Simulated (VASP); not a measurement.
# BP in VASP: single point with PBE

Aim: the single point of BP with PBE.

Everything below comes from runs of VASP 6.6.1. Logs are shortened: lines on timing, memory, paths and dates and some standing lists are left out, and cuts for length are marked.

## (1) The cell of the first run

The cell holds a slab with vacuum, 2 atoms: a = 3.190 Å, b = 3.190 Å, c = 18.200 Å, α = 90.00°, β = 90.00°, γ = 120.00°.

## (2) Single point, PBE

The input, INCAR:

```
ALGO = Normal ; DIPOL = 0.5 0.5 0.605
EDIFF = 1E-6 ; ENCUT = 420
GGA = PE ; GGA_COMPAT = F
IDIPOL = 3 ; ISIF = 2
ISMEAR = 0 ; LASPH = T
LCHARG = F ; LDIPOL = T
LREAL = F ; LWAVE = F
NBANDS = 11 ; NELM = 120
NELMDL = -8 ; PREC = Accurate
SIGMA = 0.04
```

The input, KPOINTS:

```
k-points
0
Gamma
  12 12 1
```

The input, POSCAR:

```
BP
1.0
    3.1902525010      0.0000000000      0.0000000000
   -1.5951262505      2.7628397104      0.0000000000
    0.0000000000      0.0000000000     18.2000000000
B P
1 1
Direct
    0.0000000000      0.0000000000      0.6046709002
    0.6666666667      0.3333333333      0.6046042997
```

Potentials or basis: VASP PAW PBE potentials, release 64 (B, P).

The run is started by

```
$ cat potpaw_PBE.64/B/POTCAR potpaw_PBE.64/P/POTCAR > POTCAR
$ mpirun -np 1 vasp_std > vasp.out
```

OUTCAR:

```text
EDIFF = 1E-6
   ENCUT = 420
   GGA = PE
   ISIF = 2
   ISMEAR = 0
   LASPH = T
   LREAL = F
   NELM = 120
   NELMDL = -8
   PREC = Accurate

 ion  position               nearest neighbor table
   1  0.000  0.000  0.605-   2 1.84   2 1.84   2 1.84
   2  0.667  0.333  0.605-   1 1.84   1 1.84   1 1.84

  LATTYP: Found a hexagonal cell.
 ALAT       =     3.1902525010
 C/A-ratio  =     5.7048775902

  Lattice vectors:

 A1 = (   3.1902525010,   0.0000000000,   0.0000000000)
 A2 = (  -1.5951262505,   2.7628397104,   0.0000000000)
 A3 = (   0.0000000000,   0.0000000000,  18.2000000000)

Analysis of symmetry for initial positions (statically):
=====================================================================
 Subroutine PRICEL returns:
 Original cell was already a primitive cell.

 Routine SETGRP: Setting up the symmetry group for a
 hexagonal supercell.

 Subroutine GETGRP returns: Found  6 space group operations
 (whereof  6 operations were pure point group operations)
 out of a pool of 24 trial point group operations.

The static configuration has the point symmetry C_3v.

Analysis of symmetry for dynamics (positions and initial velocities):
=====================================================================
 Subroutine PRICEL returns:
 Original cell was already a primitive cell.

 Routine SETGRP: Setting up the symmetry group for a
 hexagonal supercell.

 Subroutine GETGRP returns: Found  6 space group operations
 (whereof  6 operations were pure point group operations)
 out of a pool of 24 trial point group operations.

The dynamic configuration has the point symmetry C_3v.

 Subroutine INISYM returns: Found  6 space group operations
 (whereof  6 operations are pure point group operations),
 and found     1 'primitive' translations

----------------------------------------------------------------------------------------

                                     Primitive cell

  volume of cell :     160.4176

  direct lattice vectors                    reciprocal lattice vectors
     3.190252501  0.000000000  0.000000000     0.313454813  0.180973220  0.000000000
    -1.595126250  2.762839710  0.000000000     0.000000000  0.361946441  0.000000000
     0.000000000  0.000000000 18.200000000     0.000000000  0.000000000  0.054945055

  length of vectors
     3.190252501  3.190252501 18.200000000     0.361946441  0.361946441  0.054945055

  position of ions in fractional coordinates (direct lattice)
     0.000000000  0.000000000  0.604670900
     0.666666667  0.333333333  0.604604300

  ion indices of the primitive-cell ions
   primitive index   ion index
                 1           1
                 2           2

----------------------------------------------------------------------------------------

 KPOINTS: k-points

Automatic generation of k-mesh.
 Grid dimensions read from file:
 generate k-points for:   12   12    1

 Generating k-lattice:

  Cartesian coordinates                     Fractional coordinates (reciprocal lattice)
     0.026121234  0.015081102  0.000000000     0.083333333  0.000000000  0.000000000
     0.000000000  0.030162203  0.000000000     0.000000000  0.083333333  0.000000000
     0.000000000  0.000000000  0.054945055     0.000000000  0.000000000  1.000000000

  Length of vectors
     0.030162203  0.030162203  0.054945055

  Shift w.r.t. Gamma in fractional coordinates (k-lattice)
     0.000000000  0.000000000  0.000000000

 Subroutine IBZKPT returns following result:
 ===========================================

 Found     19 irreducible k-points:

 Following reciprocal coordinates:
            Coordinates               Weight
  0.000000  0.000000  0.000000      1.000000
  0.083333 -0.000000  0.000000      6.000000
  0.166667 -0.000000  0.000000      6.000000
  0.250000  0.000000  0.000000      6.000000
  0.333333  0.000000  0.000000      6.000000
  0.416667 -0.000000  0.000000      6.000000
[... 11 lines left out ...]
  0.333333  0.250000  0.000000     12.000000
  0.333333  0.333333  0.000000      2.000000
   k-points           NKPTS =     19   k-points in BZ     NKDIM =     19   number of bands    NBANDS=     11
   number of dos      NEDOS =    301   number of ions     NIONS =      2
   total plane-waves  NPLWV =  72576
   dimension x,y,z NGX =    24 NGY =   24 NGZ =  126
   dimension x,y,z NGXF=    48 NGYF=   48 NGZF=  252
   ions per type =               1   1
   NGX,Y,Z   is equivalent  to a cutoff of  12.51, 12.51, 11.51 a.u.
   NGXF,Y,Z  is equivalent  to a cutoff of  25.01, 25.01, 23.02 a.u.
 SYSTEM =  unknown system
   PREC   = accura    normal or accurate (medium, high low for compatibility)
   ISTART =      0    job   : 0-new  1-cont  2-samecut
   ICHARG =      2    charge: 1-file 2-atom 10-const
   ISPIN  =      1    spin polarized calculation?
   LNONCOLLINEAR =      F non collinear calculations
   LSORBIT =      F    spin-orbit coupling
   LASPH  =      T    aspherical Exc in radial PAW
   ENCUT  =  420.0 eV  30.87 Ry    5.56 a.u.   5.33  5.33 30.41*2*pi/ulx,y,z
   NELM   =    120;   NELMIN=  2; NELMDL= -8     # of ELM steps
   EDIFF  = 0.1E-05   stopping-criterion for ELM
   LREAL  =      F    real-space projection
   EDIFFG = 0.1E-04   stopping-criterion for IOM
   NSW    =      0    number of steps for IOM
   IBRION =     -1    ionic relax: 0-MD 1-quasi-New 2-CG
   NFREE  =      0    steps in history (QN), initial steepest desc. (CG)
   ISIF   =      2    stress and relaxation
   ISYM   =      2    0-nonsym 1-usesym 2-fastsym
   POTIM  = 0.5000    time-step for ionic-motion
   TEBEG  =    0.0;   TEEND  =   0.0 temperature during run
   PSTRESS=    0.0 pullay stress
   NELECT =       8.0000    total number of electrons
   NUPDOWN=      -1.0000    fix difference up-down
   EMIN   =  10.00;   EMAX   =-10.00  energy-range for DOS
   EFERMI =   0.00;   METHOD = LEGACY
   ISMEAR =     0;   SIGMA  =   0.04  broadening in eV -4-tet -1-fermi 0-gaus
   EFERMI_NEDOS =   21; number of points for ismear=-14 and -15
   IALGO  =     38    algorithm
   IMIX   =      4    mixing-type and parameters
     AMIX     =   0.40;   BMIX     =  1.00
     AMIX_MAG =   1.60;   BMIX_MAG =  1.00
  volume/ion in A,a.u.               =      80.21       541.28
  Fermi-wavevector in a.u.,A,eV,Ry     =   0.602588  1.138727  4.940450  0.363113
  Thomas-Fermi vector in A             =   1.655253
   LORBIT       =      0    0 simple, 1 ext, 2 COOP (PROOUT), +10 PAW based schemes
   GGA     = PE    functional components
   LHFCALC =     F    Hartree Fock is set to
   AEXX    =    0.0000 exact exchange contribution
   IVDW    =     0    specifies the selected vdW correction
   LEPSILON=     F    determine dielectric tensor
   LRPA    =     F    only Hartree local field effects (RPA)
 non-spin polarized calculation
 Gauss-broadening in eV      SIGMA  =   0.04
  energy-cutoff  :      420.00
  volume of cell :      160.42
 maximum number of plane-waves:      3169
 NGX is ok and might be reduce to    24
   NGX = 11   NGY = 11   NGZ = 61

 dipolmoment           0.000000      0.000000     -0.000000 electrons x Angstroem

 number of electron       8.0000002 magnetization

 dipolmoment           0.000000      0.000000      0.000026 electrons x Angstroem

 Free energy of the ion-electron system (eV)
  ---------------------------------------------------
  ext. energy  EPLUGINS =         0.00000000
  ---------------------------------------------------
  free energy    TOTEN  =       -12.16601043 eV

  energy without entropy =      -12.16601043  energy(sigma->0) =      -12.16601043

 E-fermi :  -3.0744     XC(G=0):  -2.3637

 val. band max:       -3.3138005448   @ k =   0.3333   0.3333   0.0000
 cond. band min:      -2.4291973099   @ k =   0.3333   0.3333   0.0000
 fundamental gap:      0.8846032350
 Fermi energy:        -3.0743641462

 k-point     1 :       0.0000    0.0000    0.0000
  band No.  band energies     occupation
      1     -17.0992      2.00000
      2      -7.5411      2.00000
      3      -4.9477      2.00000
      4      -4.9477      2.00000
      5       0.4139      0.00000
      6       1.4127      0.00000
      7       1.4127      0.00000
      8       1.5861      0.00000
      9       1.9306      0.00000
     10       2.5682      0.00000
     11       3.2801      0.00000

 k-point     2 :       0.0833   -0.0000    0.0000
  band No.  band energies     occupation
      1     -16.9919      2.00000
      2      -7.4247      2.00000
      3      -5.4855      2.00000
      4      -5.1561      2.00000
      5       0.5345      0.00000
      6       1.2316      0.00000
      7       1.7197      0.00000
      8       1.8508      0.00000
      9       2.0796      0.00000
     10       3.0436      0.00000
     11       3.4123      0.00000

 k-point     3 :       0.1667   -0.0000    0.0000
  band No.  band energies     occupation
      1     -16.6730      2.00000
      2      -7.0783      2.00000
      3      -6.7569      2.00000
      4      -5.6369      2.00000
      5       0.6913      0.00000
      6       1.0500      0.00000
      7       2.1178      0.00000
      8       2.4930      0.00000
      9       3.0155      0.00000
     10       3.5210      0.00000
     11       3.8401      0.00000
[... 197 lines left out ...]
 k-point    18 :       0.3333    0.2500    0.0000
  band No.  band energies     occupation
      1     -13.8573      2.00000
      2     -11.1893      2.00000
      3      -9.2147      2.00000
      4      -3.8224      2.00000
      5      -1.9614      0.00000
      6       3.2476      0.00000
      7       3.4344      0.00000
      8       4.7884      0.00000
      9       5.8768      0.00000
     10       6.6972      0.00000
     11       6.9726      0.00000

 k-point    19 :       0.3333    0.3333    0.0000
  band No.  band energies     occupation
      1     -13.5933      2.00000
      2     -11.2571      2.00000
      3      -9.6575      2.00000
      4      -3.3138      2.00000
      5      -2.4292      0.00000
      6       3.0700      0.00000
      7       4.0691      0.00000
      8       5.2397      0.00000
      9       6.4350      0.00000
     10       7.4146      0.00000
     11       7.5103      0.00000

------------------------ aborting loop because EDIFF is reached ----------------------------------------

 vacuum level on the upper side and lower side of the slab       (xc-potential included)        -0.193        -0.198

  FORCE on cell =-STRESS in cart. coord.  units (eV):
  Direction    XX          YY          ZZ          XY          YZ          ZX
  --------------------------------------------------------------------------------------
  -------------------------------------------------------------------------------------
  Total        0.7325832      0.7325832     -0.0040094      0.0000000     -0.0000000      0.0000000
  in kB        7.3167022      7.3167022     -0.0400437      0.0000000     -0.0000000      0.0000000
  external PRESSURE =       4.8644536 kB  Pullay stress =       0.0000000 kB

 VOLUME and BASIS-vectors are now :
 -----------------------------------------------------------------------------
  energy-cutoff  :      420.00
  volume of cell :      160.42
      direct lattice vectors                 reciprocal lattice vectors
     3.190252501  0.000000000  0.000000000     0.313454813  0.180973220  0.000000000
    -1.595126250  2.762839710  0.000000000     0.000000000  0.361946441  0.000000000
     0.000000000  0.000000000 18.200000000     0.000000000  0.000000000  0.054945055

 POSITION                                       TOTAL-FORCE (eV/Angst)
 -----------------------------------------------------------------------------------
      0.00000      0.00000     11.00501        -0.000000     -0.000000     -0.003131
      1.59513      0.92095     11.00380         0.000000      0.000000      0.003131
 -----------------------------------------------------------------------------------
    total drift:                                0.000000     -0.000000      0.000147

  FREE ENERGIE OF THE ION-ELECTRON SYSTEM (eV)
  ---------------------------------------------------
  free  energy   TOTEN  =       -12.1660104325 eV

  energy  without entropy=      -12.1660104325  energy(sigma->0) =      -12.16601043

 vacuum level on the upper side and lower side of the slab         1.686         1.682
```

Run time: 29 s. Hardware: 1 thread of Intel Xeon 8481C, shared host; peak memory 0.25 GiB.

Results:

```yaml
Free_energy: -12.1660 eV
Largest_force: 0.003 eV/Å
Band_gap_on_the_k_mesh: 0.88 eV
```

Forces in eV/Å, atoms in the order of the input:
```
B    0.000  0.000 -0.003
P    0.000  0.000  0.003
```
